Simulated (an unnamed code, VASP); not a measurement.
# Two plane-wave programs on Co

```
Co
1.0
    -2.75893    2.40193    1.16288
     2.40193   -2.75893    1.16288
     2.01489    2.01489   -1.81672
Co
2
Direct
  0.98894 0.01106 0.00000
  0.76106 0.23894 0.50000
```

Alike in both runs: task single point; functional PBEsol; k mesh 21 × 21 × 15; occupations fermi-dirac, width 0.1 eV; no spin polarisation.

|  | VASP | unnamed code |
| --- | --- | --- |
| version | VASP 6.6.1 | unnamed code |
| potentials or method | VASP PAW PBE potentials, release 64 (Co) | plane waves (420 eV) with PAW, scalar-relativistic |
| plane-wave cutoff (eV) | 520 | 420 |
| valence electrons in the cell | 18 | 34 |

```tsv
	VASP	unnamed code	unnamed code less VASP
pressure (GPa)	-1.0	0.0	+0.96
traceless stress, the component that is largest in VASP (GPa)	-0.09	-0.04	+0.047
```

VASP's potentials were made for PBE, not for PBEsol, and the unnamed code warns of the same on its side. VASP's potentials hold 18 valence electrons a cell and the unnamed code's 34, so a difference there can come from the potentials and not from the codes. The unnamed code's warnings: near symmetry operations not taken.

Run times:

- unnamed code: 29 s of wall time on 2 threads of an Arm Neoverse V1.

Each time is that of a single run on a host shared with other jobs, which can slow it. A time includes anything else that the run computed. The unnamed code was a development build. These times show the scale of the cost.
